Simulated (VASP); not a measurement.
# Mn2As2H in VASP: a series of runs, part 2 of 4

VASP 6.6.1.

## (4) Single point, PBE

INCAR

```
ALGO = Normal
EDIFF = 1E-6
ENCUT = 520
GGA = PE
ISIF = 2
ISMEAR = -1
LASPH = True
LCHARG = False
LREAL = False
LWAVE = False
NBANDS = 26
NELM = 80
PREC = Accurate
SIGMA = 0.1255
```

KPOINTS

```
k-points
0
Gamma
  5 5 3
```

POSCAR

```
Mn2As2H
1.0
    1.6938866422      2.9338977265      0.0000000000
   -1.6938866422      2.9338977265      0.0000000000
    0.0000000000      0.0000000000      6.9906891424
As Mn H
2 2 1
Direct
    0.3333333333      0.3333333333      0.2145812406
    0.6666666667      0.6666666667      0.7854187594
    0.3333333333      0.3333333333      0.5793167383
    0.6666666667      0.6666666667      0.4206832617
    0.0000000000      0.0000000000      0.0000000000
```

Potentials or basis: VASP PAW PBE potentials, release 64 (As, Mn_pv, H).

Run with:

```bash
cat potpaw_PBE.64/As/POTCAR potpaw_PBE.64/Mn_pv/POTCAR potpaw_PBE.64/H/POTCAR > POTCAR
mpirun -np 1 vasp_std > vasp.out
```

OUTCAR:

```text
EDIFF = 1E-6
   ENCUT = 520
   GGA = PE
   ISIF = 2
   ISMEAR = -1
   LASPH = True
   LREAL = False
   NELM = 80
   PREC = Accurate

 ion  position               nearest neighbor table
   1  0.333  0.333  0.215-   4 2.43   4 2.43   4 2.43   3 2.55
   2  0.667  0.667  0.785-   3 2.43   3 2.43   3 2.43   4 2.55
   3  0.333  0.333  0.579-   4 2.25   4 2.25   4 2.25   2 2.43   2 2.43   2 2.43   1 2.55
   4  0.667  0.667  0.421-   3 2.25   3 2.25   3 2.25   1 2.43   1 2.43   1 2.43   2 2.55
   5  0.000  0.000  0.000-

  LATTYP: Found a hexagonal cell.
 ALAT       =     3.3877732844
 C/A-ratio  =     2.0635055996

  Lattice vectors:

 A1 = (   1.6938866422,  -2.9338977265,   0.0000000000)
 A2 = (   1.6938866422,   2.9338977265,   0.0000000000)
 A3 = (   0.0000000000,   0.0000000000,   6.9906891424)

Analysis of symmetry for initial positions (statically):
=====================================================================
 Subroutine PRICEL returns:
 Original cell was already a primitive cell.
[... 160 lines left out ...]

  energy without entropy =      -28.50430621  energy(sigma->0) =      -28.59716774

 E-fermi :   6.0671     XC(G=0): -11.2154

 val. band max:        5.9974428088   @ k =   0.4000  -0.0000   0.3333
 cond. band min:       6.1060406517   @ k =   0.4000   0.2000   0.0000
 fundamental gap:      0.1085978429
 Fermi energy:         6.0671197686

 k-point     1 :       0.0000    0.0000    0.0000
  band No.  band energies     occupation
      1     -42.1237      2.00000
      2     -42.1237      2.00000
      3     -41.9202      2.00000
      4     -41.7084      2.00000
      5     -41.6850      2.00000
      6     -41.6850      2.00000
[... 337 lines left out ...]
     25       9.6560      0.00000
     26      11.4110      0.00000

------------------------ aborting loop because EDIFF is reached ----------------------------------------

  FORCE on cell =-STRESS in cart. coord.  units (eV):
  Direction    XX          YY          ZZ          XY          YZ          ZX
  --------------------------------------------------------------------------------------
  -------------------------------------------------------------------------------------
  Total        0.0711268      0.0711268      0.1251365      0.0000000     -0.0000000      0.0000000
  in kB        1.6400775      1.6400775      2.8854613      0.0000000     -0.0000000      0.0000000
  external PRESSURE =       2.0552055 kB  Pullay stress =       0.0000000 kB

 VOLUME and BASIS-vectors are now :
 -----------------------------------------------------------------------------
  energy-cutoff  :      520.00
  volume of cell :       69.48
      direct lattice vectors                 reciprocal lattice vectors
     1.693886642  2.933897727  0.000000000     0.295179139  0.170421755  0.000000000
    -1.693886642  2.933897727  0.000000000    -0.295179139  0.170421755  0.000000000
     0.000000000  0.000000000  6.990689142     0.000000000  0.000000000  0.143047413

 POSITION                                       TOTAL-FORCE (eV/Angst)
 -----------------------------------------------------------------------------------
      0.00000      1.95593      1.50007        -0.000000      0.000000     -0.021574
      0.00000      3.91186      5.49062         0.000000      0.000000      0.021574
      0.00000      1.95593      4.04982         0.000000     -0.000000      0.038370
      0.00000      3.91186      2.94087        -0.000000      0.000000     -0.038370
      0.00000      0.00000      0.00000        -0.000000      0.000000      0.000000
 -----------------------------------------------------------------------------------
    total drift:                               -0.000000      0.000000      0.000000

  FREE ENERGIE OF THE ION-ELECTRON SYSTEM (eV)
  ---------------------------------------------------
  free  energy   TOTEN  =       -28.6900292704 eV

  energy  without entropy=      -28.5043062080  energy(sigma->0) =      -28.59716774
```

stdout:

```text
POSCAR found type information on POSCAR AsMnH
 POSCAR found :  3 types and       5 ions
 scaLAPACK will be used
 LDA part: xc-table for (Slater+PW92), standard interpolation
 POSCAR, INCAR and KPOINTS ok, starting setup
 FFT: planning ... GRIDC
 FFT: planning ... GRID_SOFT
 FFT: planning ... GRID
 WAVECAR not read
 entering main loop
```

Run time: 53 s. Hardware: 1 thread of AMD EPYC 7R43 (Zen 3), shared host; peak memory 0.16 GiB.

Results:

```yaml
Free_energy: -28.6900 eV
Pressure: 0.2 GPa
Largest_force: 0.038 eV/Å
Band_gap_on_the_k_mesh: zero (an odd number of electrons rules out a gap without spin polarisation)
```

Forces in eV/Å, atoms in the order of the input:
```
As   0.000  0.000 -0.022
As   0.000  0.000  0.022
Mn   0.000  0.000  0.038
Mn   0.000  0.000 -0.038
H    0.000  0.000  0.000
```

Caveat: the k points lie up to 0.43 Å⁻¹ apart, too coarse for converged energies and pressures of a metal; the run has no spin polarisation. Spin polarisation is off, so any magnetic state and its effect on volume and gap are missing.

## (5) Relaxation of cell and atoms, PBE

This run uses another cell than the first one, of 18.04 Å³/atom.

INCAR

```
SYSTEM = Mn2As2H
PREC = Accurate
ENCUT = 600
EDIFF = 1E-6
ISMEAR = -1
SIGMA = 0.1255
LREAL = .False.
LASPH = .True.
NELM = 80
ALGO = Normal
ISIF = 3
LWAVE = .False.
LCHARG = .False.
GGA = PE
IBRION = 2
NSW = 60
EDIFFG = -0.01
```

KPOINTS

```
Automatic mesh
0
Gamma
  5 5 3
  0 0 0
```

POSCAR

```
Mn2As2H
1.0
    1.9915770000      3.4495100000      0.0000000000
   -1.9915770000      3.4495100000      0.0000000000
    0.0000000000      0.0000000000      6.5638170000
As Mn H
2 2 1
Direct
    0.3333000000      0.3334000000      0.2600000000
    0.6667000000      0.6666000000      0.7400000000
    0.3333000000      0.3334000000      0.6200000000
    0.6667000000      0.6666000000      0.3800000000
    0.0000000000      0.0000000000      0.0000000000
```

Potentials or basis: VASP PAW PBE potentials, release 64 (As, Mn_pv, H).

Run with:

```bash
cat potpaw_PBE.64/As/POTCAR potpaw_PBE.64/Mn_pv/POTCAR potpaw_PBE.64/H/POTCAR > POTCAR
mpirun -np 1 vasp_std > vasp.out
```

OUTCAR:

```text
SYSTEM = Mn2As2H
   PREC = Accurate
   ENCUT = 600
   EDIFF = 1E-6
   ISMEAR = -1
   LREAL = .False.
   LASPH = .True.
   NELM = 80
   ISIF = 3
   GGA = PE
   IBRION = 2
   NSW = 60
   EDIFFG = -0.01

 ion  position               nearest neighbor table
   1  0.333  0.333  0.260-   3 2.36   4 2.43   4 2.43   4 2.43
   2  0.667  0.667  0.740-   4 2.36   3 2.43   3 2.43   3 2.43
   3  0.333  0.333  0.620-   1 2.36   2 2.43   2 2.43   2 2.43   4 2.79   4 2.79   4 2.79
   4  0.667  0.667  0.380-   2 2.36   1 2.43   1 2.43   1 2.43   3 2.79   3 2.79   3 2.79
   5  0.000  0.000  0.000-

  LATTYP: Found a hexagonal cell.
 ALAT       =     3.9831517906
 C/A-ratio  =     1.6478952711

  Lattice vectors:

 A1 = (   1.9915770000,  -3.4495100000,   0.0000000000)
 A2 = (   1.9915770000,   3.4495100000,   0.0000000000)
 A3 = (   0.0000000000,   0.0000000000,   6.5638170000)

Analysis of symmetry for initial positions (statically):
=====================================================================
 Subroutine PRICEL returns:
 Original cell was already a primitive cell.

 Routine SETGRP: Setting up the symmetry group for a
 hexagonal supercell.

 Subroutine GETGRP returns: Found  4 space group operations
 (whereof  4 operations were pure point group operations)
 out of a pool of 24 trial point group operations.

The static configuration has the point symmetry C_2h.

Analysis of symmetry for dynamics (positions and initial velocities):
=====================================================================
 Subroutine PRICEL returns:
 Original cell was already a primitive cell.

 Routine SETGRP: Setting up the symmetry group for a
 hexagonal supercell.

 Subroutine GETGRP returns: Found  4 space group operations
 (whereof  4 operations were pure point group operations)
 out of a pool of 24 trial point group operations.

The dynamic configuration has the point symmetry C_2h.

 Subroutine INISYM returns: Found  4 space group operations
 (whereof  4 operations are pure point group operations),
 and found     1 'primitive' translations

----------------------------------------------------------------------------------------

[... 116 lines left out ...]
     AMIX     =   0.40;   BMIX     =  1.00
     AMIX_MAG =   1.60;   BMIX_MAG =  1.00
  volume/ion in A,a.u.               =      18.04       121.72
  Fermi-wavevector in a.u.,A,eV,Ry     =   1.216452  2.298762 20.133305  1.479756
  Thomas-Fermi vector in A             =   2.351806
   LORBIT       =      0    0 simple, 1 ext, 2 COOP (PROOUT), +10 PAW based schemes
   GGA     = PE    functional components
   LHFCALC =     F    Hartree Fock is set to
   AEXX    =    0.0000 exact exchange contribution
   IVDW    =     0    specifies the selected vdW correction
   LEPSILON=     F    determine dielectric tensor
   LRPA    =     F    only Hartree local field effects (RPA)
 conjugate gradient relaxation of ions
 non-spin polarized calculation
  energy-cutoff  :      600.00
  volume of cell :       90.19
 maximum number of plane-waves:      3022
   NGX = 15   NGY = 15   NGZ = 27

--------------------------------------- Ionic step        1  -------------------------------------------

 number of electron      37.0000000 magnetization

 Free energy of the ion-electron system (eV)
  ---------------------------------------------------
  ext. energy  EPLUGINS =         0.00000000
  ---------------------------------------------------
  free energy    TOTEN  =       -27.16739309 eV

  energy without entropy =      -26.68853759  energy(sigma->0) =      -26.92796534

 E-fermi :   3.4699     XC(G=0):  -9.8468

 val. band max:        3.4626327036   @ k =   0.0000  -0.4000   0.3333
 cond. band min:       3.4754751015   @ k =  -0.0000   0.2000   0.3333
 fundamental gap:      0.0128423979
 Fermi energy:         3.4698894113

 k-point     1 :       0.0000    0.0000    0.0000
  band No.  band energies     occupation
      1     -44.3617      2.00000
      2     -44.3616      2.00000
      3     -44.3089      2.00000
      4     -44.3089      2.00000
      5     -44.1327      2.00000
      6     -44.0874      2.00000
[... 699 lines left out ...]
  FREE ENERGIE OF THE ION-ELECTRON SYSTEM (eV)
  ---------------------------------------------------
  free  energy   TOTEN  =       -27.5785428430 eV

  energy  without entropy=      -27.1739405884  energy(sigma->0) =      -27.37624172

[... ionic steps 4 to 15 ...]

--------------------------------------- Ionic step       16  -------------------------------------------

 number of electron      37.0000014 magnetization

------------------------ aborting loop because EDIFF is reached ----------------------------------------
[... 73 lines left out ...]
--------------------------------------- Ionic step       18  -------------------------------------------

 number of electron      37.0000015 magnetization

 Free energy of the ion-electron system (eV)
  ---------------------------------------------------
  ext. energy  EPLUGINS =         0.00000000
  ---------------------------------------------------
  free energy    TOTEN  =       -28.69523974 eV

  energy without entropy =      -28.50907508  energy(sigma->0) =      -28.60215741

 E-fermi :   6.0507     XC(G=0): -11.2089

 val. band max:        5.9797426263   @ k =   0.0000   0.4000   0.3333
 cond. band min:       6.0877626548   @ k =   0.2000   0.4000   0.0000
 fundamental gap:      0.1080200285
 Fermi energy:         6.0506917887

 k-point     1 :       0.0000    0.0000    0.0000
  band No.  band energies     occupation
      1     -42.1360      2.00000
      2     -42.1355      2.00000
      3     -41.9353      2.00000
      4     -41.7232      2.00000
      5     -41.7026      2.00000
      6     -41.7023      2.00000
[... 621 lines left out ...]
  FREE ENERGIE OF THE ION-ELECTRON SYSTEM (eV)
  ---------------------------------------------------
  free  energy   TOTEN  =       -28.6952397440 eV

  energy  without entropy=      -28.5090750835  energy(sigma->0) =      -28.60215741

 reached required accuracy - stopping structural energy minimisation
```

OSZICAR:

```text
N       E                     dE             d eps       ncg     rms          rms(c)
DAV:   1     0.337441230578E+03    0.33744E+03   -0.21502E+04  1176   0.184E+03
DAV:   2    -0.254709620696E+01   -0.33999E+03   -0.33496E+03  1062   0.462E+02
DAV:   3    -0.308092940598E+02   -0.28262E+02   -0.27740E+02  1538   0.120E+02
DAV:   4    -0.318967041046E+02   -0.10874E+01   -0.10599E+01  1208   0.205E+01
[... 199 lines left out ...]
DAV:   2    -0.287023390146E+02   -0.37267E-02   -0.89735E-02  1494   0.238E+00    0.769E-01
DAV:   3    -0.286956217196E+02    0.67173E-02   -0.58775E-02  1482   0.183E+00    0.169E-01
DAV:   4    -0.286952429306E+02    0.37879E-03   -0.18530E-03  1368   0.372E-01    0.277E-02
DAV:   5    -0.286952405821E+02    0.23485E-05   -0.13775E-04  1282   0.115E-01    0.106E-02
DAV:   6    -0.286952397440E+02    0.83807E-06   -0.59123E-06  1058   0.277E-02
  18 F= -.28695240E+02 E0= -.28602157E+02  d E =-.417899E-03
```

CONTCAR:

```text
Mn2As2H
   1.00000000000000
     1.6948864898819807    2.9356280643695096   -0.0000000002808375
    -1.6932133315846016    2.9346620653974154    0.0004397472087600
    -0.0007710777250746    0.0004451816574965    6.9971034962543985
  As              Mn              H
     2     2     1
Direct
     0.3332282868274529    0.3335434263520365    0.2145628702873159
     0.6667717131725471    0.6664565736479636    0.7854371297126841
     0.3333065900707725    0.3333868198699098    0.5795597373258676
     0.6666934099292278    0.6666131801300903    0.4204402626741323
     0.0000000000000000    1.0000000000000000    0.0000000000000000

  0.00000000E+00  0.00000000E+00  0.00000000E+00
  0.00000000E+00  0.00000000E+00  0.00000000E+00
  0.00000000E+00  0.00000000E+00  0.00000000E+00
  0.00000000E+00  0.00000000E+00  0.00000000E+00
  0.00000000E+00  0.00000000E+00  0.00000000E+00
```

Wall time 20 min (1 thread of AMD EPYC 7R43 (Zen 3), shared host); peak memory 0.23 GiB.

What came out:

- Free energy: -28.6952 eV
- Relaxed volume: 13.92 Å³/atom
- Relaxed cell: a = 3.390 Å, b = 3.388 Å, c = 6.997 Å, α = 89.99°, β = 90.00°, γ = 59.98°
- Space group after relaxing (to 0.1 Å): P-3m1 (No. 164)
- Energy gained by relaxing: 305.6 meV/atom
- Ionic steps: 18
- Pressure after relaxing: -0.1 GPa
- Largest force after relaxing: 0.003 eV/Å
- Band gap on the k mesh: zero (an odd number of electrons rules out a gap without spin polarisation)

Forces in eV/Å, atoms in the order of the input:
```
As  -0.002  0.001 -0.003
As   0.002 -0.001  0.003
Mn  -0.002  0.001 -0.003
Mn   0.002 -0.001  0.003
H    0.000  0.000  0.000
```

Step by step:
```csv
step,energy change (eV),largest force (eV/Å),pressure (GPa),volume (Å³)
1,0.0000,0.3795,-9.48,90.19
2,-0.3862,1.9841,4.56,76.92
3,-0.4111,1.5469,1.11,79.22
4,-0.6469,1.1084,1.14,76.42
5,-0.8387,2.0511,2.52,71.61
6,-1.0619,1.9449,0.13,71.22
7,-1.4099,0.9062,-4.95,70.01
8,-1.4119,0.7919,-4.67,70.14
9,-1.4732,0.5540,0.44,67.50
10,-1.4761,0.5956,-0.56,67.93
11,-1.4940,0.4212,0.14,67.88
12,-1.5083,0.2031,1.40,67.79
13,-1.5195,0.1668,0.32,68.65
14,-1.5244,0.1268,-0.86,69.67
15,-1.5274,0.0524,0.16,69.51
16,-1.5274,0.0292,0.05,69.53
17,-1.5277,0.0155,-0.01,69.55
18,-1.5278,0.0034,-0.07,69.58
```

Final structure:
```yaml
crystal:
  lattice:
    - [1.69489, 2.93563, 0.00000]
    - [-1.69321, 2.93466, 0.00044]
    - [-0.00077, 0.00045, 6.99710]
  atoms:
    - { symbol: As, position: [0.33323, 0.33354, 0.21456] }
    - { symbol: As, position: [0.66677, 0.66646, 0.78544] }
    - { symbol: Mn, position: [0.33331, 0.33339, 0.57956] }
    - { symbol: Mn, position: [0.66669, 0.66661, 0.42044] }
    - { symbol: H, position: [0.00000, 0.00000, 0.00000] }
```

Caveat: the k points lie up to 0.43 Å⁻¹ apart in the final cell, too coarse for converged energies and pressures of a metal; the volume moved by over 15 % at a fixed basis, so the end points are rough; the run has no spin polarisation.

(Continued in part 3 of 4.)
